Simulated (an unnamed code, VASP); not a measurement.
Two plane-wave programs on Hf4F

Contents of INCAR:

```
SYSTEM = Hf4F
ALGO = Normal ; AMIX = 0.1
AMIX_MAG = 0.4 ; BMIX = 1E-4
BMIX_MAG = 1E-4 ; DIPOL = 0.5 0.5 0.366
EDIFF = 1E-6 ; ENCUT = 640
GGA = PE ; GGA_COMPAT = .FALSE.
IDIPOL = 3 ; ISIF = 2
ISMEAR = 0 ; KPAR = 4
LASPH = .TRUE. ; LCHARG = .FALSE.
LDIPOL = .TRUE. ; LREAL = .FALSE.
LWAVE = .FALSE. ; NBANDS = 32
NELM = 300 ; NELMDL = -8
PREC = Accurate ; SIGMA = 0.1
```

The input KPOINTS:

```
k-points
0
G
  9 9 1
  0 0 0
```

POSCAR

```
Hf4F
1.0
    3.2048170381      0.0000000000      0.0000000000
   -1.6024085190      2.7754529695      0.0000000000
    0.0000000000      0.0000000000     24.5281466259
Hf F
4 1
Direct
    0.6666666667      0.3333333333      0.1630779553
    0.3333333333      0.6666666667      0.2663815885
    0.6666666667      0.3333333333      0.3732987945
    0.3333333333      0.6666666667      0.4699966451
    0.3333333333      0.6666666667      0.5552048768
```

Input for the unnamed code:

```yaml
crystal:
  lattice:
    - [3.2048170381, 0.0, 0.0]
    - [-1.602408519, 2.7754529695, 0.0]
    - [0.0, 0.0, 24.5281466259]
  atoms:
    - { symbol: Hf, position: [0.6666666667, 0.3333333333, 0.1630779553] }
    - { symbol: Hf, position: [0.3333333333, 0.6666666667, 0.2663815885] }
    - { symbol: Hf, position: [0.6666666667, 0.3333333333, 0.3732987945] }
    - { symbol: Hf, position: [0.3333333333, 0.6666666667, 0.4699966451] }
    - { symbol: F, position: [0.3333333333, 0.6666666667, 0.5552048768] }
basis:
  ecutwfc: 420
kpoints:
  mp_grid: { grid: [9, 9, 1] }
hamiltonian:
  xc: pbe
scf:
  occupations: { method: gaussian, width: 0.1 }
output:
  forces: true
  eigenvalues: true
efield:
  axis: 3
  dipole_correction: true
  ramp_width: 0.04
```

Alike in both runs: task single point; functional PBE; k mesh 9 × 9 × 1; occupations gaussian, width 0.1 eV; no spin polarisation.

|  | VASP | unnamed code |
| --- | --- | --- |
| version | VASP 6.6.1 | unnamed code |
| potentials or method | VASP PAW PBE potentials, release 64 (Hf_pv, F) | scalar-relativistic, plane waves, PAW |
| plane-wave cutoff (eV) | 640 | 420 |
| valence electrons in the cell | 47 | 111 |

```tsv
	VASP	unnamed code	unnamed code less VASP
gap on the k mesh at the Fermi level (eV)	none	none	-
rms of the force components (eV/Å)	1.482	1.457	-0.0247
```

Atom by atom the forces differ by 0.029 eV/Å (rms over components). A gap of «none» marks a metal or a gap that the smearing closes. VASP's potentials hold 47 valence electrons a cell and the unnamed code's 111, so a difference there can come from the potentials and not from the codes.

Neither program's run includes spin-orbit coupling.

How long it took:

|  | unnamed code | VASP |
| --- | --- | --- |
| wall time | 17 s | not given |
| run on | 1 thread | 4 cores (one MPI rank each) |
| processor | Arm Neoverse V2 | AMD EPYC 9R45 (Zen 5) |
| launch command | `dft run input.yaml --threads 1 --pin off --max-ram 3072MiB --backend cpu --events-out ev --progress --plain --runs-dir out` | `mpirun -np 4 vasp_std > vasp.out` |

Each time is that of a single run on a host shared with other jobs, which can slow it. A time includes anything else that the run computed. The unnamed code was a development build.
